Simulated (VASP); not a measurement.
# Tb4S in VASP: further runs

Runs on Tb4S. Level: PBE. Tasks: single point, relaxation of cell and atoms.

Program: VASP 6.6.1. These are calculated values, not measurements. Logs are shortened: lines on timing, memory, paths and dates and some standing lists are left out, and cuts for length are marked.

## 1. The cell of the first run

The typed cell holds 5 atoms: a = 5.712 Å, b = 5.712 Å, c = 5.712 Å, α = 109.47°, β = 109.47°, γ = 109.47°.

The cell was built from a structure type or drawn by symmetry, and may not be a known phase.

## 2. Single point, PBE

Contents of INCAR:

```
PREC     = Accurate       # precision mode
ENCUT    = 500            # plane-wave cutoff, eV
EDIFF    = 1E-6           # SCF threshold, eV
ISMEAR   = 0              # smearing method
SIGMA    = 0.1            # smearing width, eV
LREAL    = F              # projectors in reciprocal space
LASPH    = T              # aspherical terms in the spheres
NELM     = 200            # most SCF steps
ALGO     = Normal         # electronic algorithm
ISIF     = 2              # what is computed and relaxed
LWAVE    = F              # write WAVECAR
LCHARG   = F              # write CHGCAR
GGA      = PE             # functional
NBANDS   = 29             # bands
GGA_COMPAT= F            
LMAXMIX  = 6              # l up to which the mixer works
```

Contents of KPOINTS:

```
Automatic mesh
0
Gamma
  4 4 4
```

Contents of POSCAR:

```
Tb4S
1.0
   -3.2979452861      3.2979452861      3.2979452861
    3.2979452861     -3.2979452861      3.2979452861
    3.2979452861      3.2979452861     -3.2979452861
Tb S
4 1
Direct
    0.0000000000      0.0000000000      0.4999010159
    0.4999010159      0.0000000000      0.0000000000
    0.0000000000      0.4999010159      0.0000000000
    0.5000989841      0.5000989841      0.5000989841
    0.0000000000      0.0000000000      0.0000000000
```

Potentials or basis: VASP PAW PBE potentials, release 64 (Tb_3, S), 4f in core.

On the command line:

```
cat potpaw_PBE.64/Tb_3/POTCAR potpaw_PBE.64/S/POTCAR > POTCAR
mpirun -np 1 vasp_std > vasp.out
```

OUTCAR:

```text
PREC = Accurate
   ENCUT = 500
   EDIFF = 1E-6
   ISMEAR = 0
   LREAL = F
   LASPH = T
   NELM = 200
   ISIF = 2
   GGA = PE

 ion  position               nearest neighbor table
   1  0.000  0.000  0.500-   5 2.86   5 2.86   4 3.30   4 3.30   3 3.30   2 3.30   3 3.30   2 3.30

   2  0.500  0.000  0.000-   5 2.86   5 2.86   3 3.30   3 3.30   4 3.30   1 3.30   1 3.30   4 3.30

   3  0.000  0.500  0.000-   5 2.86   5 2.86   2 3.30   2 3.30   4 3.30   4 3.30   1 3.30   1 3.30

   4  0.500  0.500  0.500-   5 2.86   5 2.86   1 3.30   1 3.30   2 3.30   3 3.30   3 3.30   2 3.30

   5  0.000  0.000  0.000-   1 2.86   2 2.86   3 2.86   4 2.86   4 2.86   1 2.86   3 2.86   2 2.86

  LATTYP: Found a body centered cubic cell.
 ALAT       =     6.5958905722

  Lattice vectors:

 A1 = (  -3.2979452861,   3.2979452861,   3.2979452861)
 A2 = (   3.2979452861,  -3.2979452861,   3.2979452861)
 A3 = (   3.2979452861,   3.2979452861,  -3.2979452861)

Analysis of symmetry for initial positions (statically):
=====================================================================
 Subroutine PRICEL returns:
 Original cell was already a primitive cell.

 Routine SETGRP: Setting up the symmetry group for a
 body centered cubic supercell.

 Subroutine GETGRP returns: Found 24 space group operations
 (whereof 24 operations were pure point group operations)
 out of a pool of 48 trial point group operations.

The static configuration has the point symmetry T_d .

Analysis of symmetry for dynamics (positions and initial velocities):
=====================================================================
 Subroutine PRICEL returns:
 Original cell was already a primitive cell.

 Routine SETGRP: Setting up the symmetry group for a
 body centered cubic supercell.

 Subroutine GETGRP returns: Found 24 space group operations
 (whereof 24 operations were pure point group operations)
 out of a pool of 48 trial point group operations.

The dynamic configuration has the point symmetry T_d .

 Subroutine INISYM returns: Found 24 space group operations
 (whereof 24 operations are pure point group operations),
 and found     1 'primitive' translations

----------------------------------------------------------------------------------------

                                     Primitive cell

  volume of cell :     143.4797

  direct lattice vectors                    reciprocal lattice vectors
    -3.297945286  3.297945286  3.297945286     0.000000000  0.151609550  0.151609550
     3.297945286 -3.297945286  3.297945286     0.151609550  0.000000000  0.151609550
     3.297945286  3.297945286 -3.297945286     0.151609550  0.151609550  0.000000000

  length of vectors
     5.712208796  5.712208796  5.712208796     0.214408281  0.214408281  0.214408281

  position of ions in fractional coordinates (direct lattice)
     0.000000000  0.000000000  0.499901016
     0.499901016  0.000000000  0.000000000
     0.000000000  0.499901016  0.000000000
     0.500098984  0.500098984  0.500098984
     0.000000000  0.000000000  0.000000000

  ion indices of the primitive-cell ions
   primitive index   ion index
                 1           1
                 2           2
                 3           3
                 4           4
                 5           5

----------------------------------------------------------------------------------------

 KPOINTS: Automatic mesh

Automatic generation of k-mesh.
 Grid dimensions read from file:
 generate k-points for:    4    4    4

 Generating k-lattice:

  Cartesian coordinates                     Fractional coordinates (reciprocal lattice)
     0.000000000  0.037902387  0.037902387     0.250000000  0.000000000  0.000000000
     0.037902387  0.000000000  0.037902387     0.000000000  0.250000000  0.000000000
     0.037902387  0.037902387  0.000000000     0.000000000  0.000000000  0.250000000

  Length of vectors
     0.053602070  0.053602070  0.053602070

  Shift w.r.t. Gamma in fractional coordinates (k-lattice)
     0.000000000  0.000000000  0.000000000

 Subroutine IBZKPT returns following result:
 ===========================================

 Found      8 irreducible k-points:

 Following reciprocal coordinates:
            Coordinates               Weight
  0.000000  0.000000  0.000000      1.000000
  0.250000  0.000000  0.000000     12.000000
  0.500000  0.000000  0.000000      6.000000
  0.250000  0.250000  0.000000     24.000000
  0.250000  0.250000  0.250000      2.000000
 -0.250000  0.250000  0.250000      6.000000
  0.500000  0.500000  0.250000     12.000000
  0.500000  0.500000  0.500000      1.000000
   k-points           NKPTS =      8   k-points in BZ     NKDIM =      8   number of bands    NBANDS=     29
   number of dos      NEDOS =    301   number of ions     NIONS =      5
   total plane-waves  NPLWV =  74088
   dimension x,y,z NGX =    42 NGY =   42 NGZ =   42
   dimension x,y,z NGXF=    84 NGYF=   84 NGZF=   84
   ions per type =               4   1
   NGX,Y,Z   is equivalent  to a cutoff of  12.22, 12.22, 12.22 a.u.
   NGXF,Y,Z  is equivalent  to a cutoff of  24.45, 24.45, 24.45 a.u.
 SYSTEM =  unknown system
   PREC   = accura    normal or accurate (medium, high low for compatibility)
   ISTART =      0    job   : 0-new  1-cont  2-samecut
   ICHARG =      2    charge: 1-file 2-atom 10-const
   ISPIN  =      1    spin polarized calculation?
   LNONCOLLINEAR =      F non collinear calculations
   LSORBIT =      F    spin-orbit coupling
   LASPH  =      T    aspherical Exc in radial PAW
   ENCUT  =  500.0 eV  36.75 Ry    6.06 a.u.  10.41 10.41 10.41*2*pi/ulx,y,z
   NELM   =    200;   NELMIN=  2; NELMDL= -5     # of ELM steps
   EDIFF  = 0.1E-05   stopping-criterion for ELM
   LREAL  =      F    real-space projection
   EDIFFG = 0.1E-04   stopping-criterion for IOM
   NSW    =      0    number of steps for IOM
   IBRION =     -1    ionic relax: 0-MD 1-quasi-New 2-CG
   NFREE  =      0    steps in history (QN), initial steepest desc. (CG)
   ISIF   =      2    stress and relaxation
   ISYM   =      2    0-nonsym 1-usesym 2-fastsym
   POTIM  = 0.5000    time-step for ionic-motion
   TEBEG  =    0.0;   TEEND  =   0.0 temperature during run
   PSTRESS=    0.0 pullay stress
   NELECT =      42.0000    total number of electrons
   NUPDOWN=      -1.0000    fix difference up-down
   EMIN   =  10.00;   EMAX   =-10.00  energy-range for DOS
   EFERMI =   0.00;   METHOD = LEGACY
   ISMEAR =     0;   SIGMA  =   0.10  broadening in eV -4-tet -1-fermi 0-gaus
   EFERMI_NEDOS =   21; number of points for ismear=-14 and -15
   IALGO  =     38    algorithm
   IMIX   =      4    mixing-type and parameters
     AMIX     =   0.40;   BMIX     =  1.00
     AMIX_MAG =   1.60;   BMIX_MAG =  1.00
  volume/ion in A,a.u.               =      28.70       193.65
  Fermi-wavevector in a.u.,A,eV,Ry     =   1.086996  2.054124 16.076094  1.181560
  Thomas-Fermi vector in A             =   2.223145
   LORBIT       =      0    0 simple, 1 ext, 2 COOP (PROOUT), +10 PAW based schemes
   GGA     = PE    functional components
   LHFCALC =     F    Hartree Fock is set to
   AEXX    =    0.0000 exact exchange contribution
   IVDW    =     0    specifies the selected vdW correction
   LEPSILON=     F    determine dielectric tensor
   LRPA    =     F    only Hartree local field effects (RPA)
 non-spin polarized calculation
 Gauss-broadening in eV      SIGMA  =   0.10
  energy-cutoff  :      500.00
  volume of cell :      143.48
 maximum number of plane-waves:      3658
 NGX is ok and might be reduce to    42
   NGX = 21   NGY = 21   NGZ = 21

 number of electron      41.9999996 magnetization

 Free energy of the ion-electron system (eV)
  ---------------------------------------------------
  ext. energy  EPLUGINS =         0.00000000
  ---------------------------------------------------
  free energy    TOTEN  =       -23.66806944 eV

  energy without entropy =      -23.62693839  energy(sigma->0) =      -23.64750391

 E-fermi :   3.8437     XC(G=0):  -9.8736

 val. band max:        3.8250016554   @ k =   0.5000   0.5000   0.5000
 cond. band min:       3.8915028113   @ k =   0.2500   0.0000   0.0000
 fundamental gap:      0.0665011559
 Fermi energy:         3.8437466369

 k-point     1 :       0.0000    0.0000    0.0000
  band No.  band energies     occupation
      1     -19.3805      2.00000
      2     -19.3805      2.00000
      3     -19.3805      2.00000
      4     -19.2531      2.00000
      5     -19.2531      2.00000
      6     -19.2531      2.00000
[... 21 lines left out ...]
     28       6.5550      0.00000
     29       7.3763      0.00000

 k-point     2 :       0.2500    0.0000    0.0000
  band No.  band energies     occupation
      1     -19.3710      2.00000
      2     -19.3504      2.00000
      3     -19.2543      2.00000
      4     -19.2032      2.00000
      5     -19.1912      2.00000
      6     -19.1371      2.00000
[... 21 lines left out ...]
     28       6.9019      0.00000
     29       7.0225      0.00000

 k-point     3 :       0.5000    0.0000    0.0000
  band No.  band energies     occupation
      1     -19.3695      2.00000
      2     -19.3367      2.00000
      3     -19.0596      2.00000
      4     -19.0106      2.00000
      5     -18.9667      2.00000
      6     -18.9552      2.00000
[... 21 lines left out ...]
     28       6.0650      0.00000
     29       6.1076      0.00000

 k-point     4 :       0.2500    0.2500    0.0000
  band No.  band energies     occupation
      1     -19.3647      2.00000
      2     -19.2009      2.00000
      3     -19.1906      2.00000
      4     -19.1799      2.00000
      5     -19.0009      2.00000
      6     -18.9421      2.00000
[... 21 lines left out ...]
     28       6.0660      0.00000
     29       6.4806      0.00000

 k-point     5 :       0.2500    0.2500    0.2500
  band No.  band energies     occupation
      1     -19.1330      2.00000
      2     -19.0323      2.00000
      3     -19.0323      2.00000
      4     -19.0323      2.00000
      5     -18.9157      2.00000
      6     -18.9157      2.00000
[... 21 lines left out ...]
     28       5.8825      0.00000
     29       6.4741      0.00000

 k-point     6 :      -0.2500    0.2500    0.2500
  band No.  band energies     occupation
      1     -19.4957      2.00000
      2     -19.3084      2.00000
      3     -19.2692      2.00000
      4     -19.2692      2.00000
      5     -19.0349      2.00000
      6     -18.9396      2.00000
[... 21 lines left out ...]
     28       6.2558      0.00000
     29       7.2722      0.00000

 k-point     7 :       0.5000    0.5000    0.2500
  band No.  band energies     occupation
      1     -19.5416      2.00000
      2     -19.2934      2.00000
      3     -19.2422      2.00000
      4     -19.2409      2.00000
      5     -19.1298      2.00000
      6     -19.1159      2.00000
[... 21 lines left out ...]
     28       6.4640      0.00000
     29       7.1258      0.00000

 k-point     8 :       0.5000    0.5000    0.5000
  band No.  band energies     occupation
      1     -19.6583      2.00000
      2     -19.3629      2.00000
      3     -19.3629      2.00000
      4     -19.2052      2.00000
      5     -19.2052      2.00000
      6     -19.2052      2.00000
[... 21 lines left out ...]
     28       6.7559      0.00000
     29       6.7559      0.00000

------------------------ aborting loop because EDIFF is reached ----------------------------------------

  FORCE on cell =-STRESS in cart. coord.  units (eV):
  Direction    XX          YY          ZZ          XY          YZ          ZX
  --------------------------------------------------------------------------------------
  -------------------------------------------------------------------------------------
  Total        0.2593043      0.2593043      0.2593043      0.0000000      0.0000000     -0.0000000
  in kB        2.8955431      2.8955431      2.8955431      0.0000000      0.0000000     -0.0000000
  external PRESSURE =       2.8955431 kB  Pullay stress =       0.0000000 kB

 VOLUME and BASIS-vectors are now :
 -----------------------------------------------------------------------------
  energy-cutoff  :      500.00
  volume of cell :      143.48
      direct lattice vectors                 reciprocal lattice vectors
    -3.297945286  3.297945286  3.297945286     0.000000000  0.151609550  0.151609550
     3.297945286 -3.297945286  3.297945286     0.151609550  0.000000000  0.151609550
     3.297945286  3.297945286 -3.297945286     0.151609550  0.151609550  0.000000000

 POSITION                                       TOTAL-FORCE (eV/Angst)
 -----------------------------------------------------------------------------------
      1.64865      1.64865     -1.64865         0.001373      0.001373     -0.001373
     -1.64865      1.64865      1.64865        -0.001373      0.001373      0.001373
      1.64865     -1.64865      1.64865         0.001373     -0.001373      0.001373
      1.64930      1.64930      1.64930        -0.001373     -0.001373     -0.001373
      0.00000      0.00000      0.00000        -0.000000     -0.000000     -0.000000
 -----------------------------------------------------------------------------------
    total drift:                                0.000000      0.000000      0.000000

  FREE ENERGIE OF THE ION-ELECTRON SYSTEM (eV)
  ---------------------------------------------------
  free  energy   TOTEN  =       -23.6680694410 eV

  energy  without entropy=      -23.6269383873  energy(sigma->0) =      -23.64750391
```

Wall time 60 s (1 thread of Intel Xeon Platinum 8375C at 2.90GHz (Ice Lake), shared host); peak memory 0.24 GiB.

What came out:

- Free energy: -23.6681 eV
- Pressure: 0.3 GPa
- Band gap on the k mesh: zero (bands 21 and 22 overlap by 0.90 eV)

Forces in eV/Å, atoms in the order of the input:
```
Tb   0.001  0.001 -0.001
Tb  -0.001  0.001  0.001
Tb   0.001 -0.001  0.001
Tb  -0.001 -0.001 -0.001
S    0.000  0.000  0.000
```

Caveat: spin-orbit coupling is left out, which moves the levels of the heavy elements; the 4f electrons are frozen in the core, so they carry no moment and show no levels; the run has no spin polarisation. With open d or f shells a metallic result of PBE can be an artefact of self-interaction; +U or a hybrid may open a gap.

## 3. Single point, PBE

This run uses another cell than the first one, of 28.76 Å³/atom.

Contents of INCAR:

```
  ALGO = Normal
  EDIFF = 1E-6
  ENCUT = 500
  GGA = PE
  GGA_COMPAT = F
  ISIF = 2
  ISMEAR = 0
  LASPH = T
  LCHARG = F
  LMAXMIX = 6
  LREAL = F
  LWAVE = F
  NBANDS = 29
  NELM = 200
  PREC = Accurate
  SIGMA = 0.1
```

Contents of KPOINTS:

```
k-points
0
Gamma
  8 8 8
```

Contents of POSCAR:

```
Tb4S
1.0
   -3.3004886127      3.3004886127      3.3004886127
    3.3004886127     -3.3004886127      3.3004886127
    3.3004886127      3.3004886127     -3.3004886127
Tb S
4 1
Direct
    0.0000000000      0.0000000000      0.5000000000
    0.5000000000      0.0000000000      0.0000000000
    0.0000000000      0.5000000000      0.0000000000
    0.5000000000      0.5000000000      0.5000000000
    0.0000000000      0.0000000000      0.0000000000
```

Potentials or basis: VASP PAW PBE potentials, release 64 (Tb_3, S), 4f in core.

On the command line:

```
cat potpaw_PBE.64/Tb_3/POTCAR potpaw_PBE.64/S/POTCAR > POTCAR
mpirun -np 1 vasp_std > vasp.out
```

It took 2.6 min on 1 thread of Intel Xeon Platinum 8375C at 2.90GHz (Ice Lake), shared host; peak memory 0.29 GiB.

It converged, with:

| Property | Result |
| --- | --- |
| Free energy | -23.6635 eV |
| Pressure | 0.1 GPa |
| Band gap on the k mesh | zero (bands 21 and 22 overlap by 0.90 eV) |

Levels at points of the mesh, in eV from the Fermi level:
```tsv
k point	band 18	band 19	band 20	band 21	band 22	band 23	band 24	band 25
(0.00, 0.00, 0.00)	-2.12	-2.12	-0.88	-0.88	-0.43	-0.43	-0.43	2.58
(0.50, 0.00, 0.00)	-1.69	-0.68	-0.31	0.15	0.27	0.55	1.07	1.70
(0.50, 0.50, 0.50)	-1.21	-1.21	-0.04	-0.04	-0.04	0.20	0.20	1.39
```

Caveat: spin-orbit coupling is left out, which moves the levels of the heavy elements; the 4f electrons are frozen in the core, so they carry no moment and show no levels; the run has no spin polarisation.

(Part 1 of 2 ends here.)
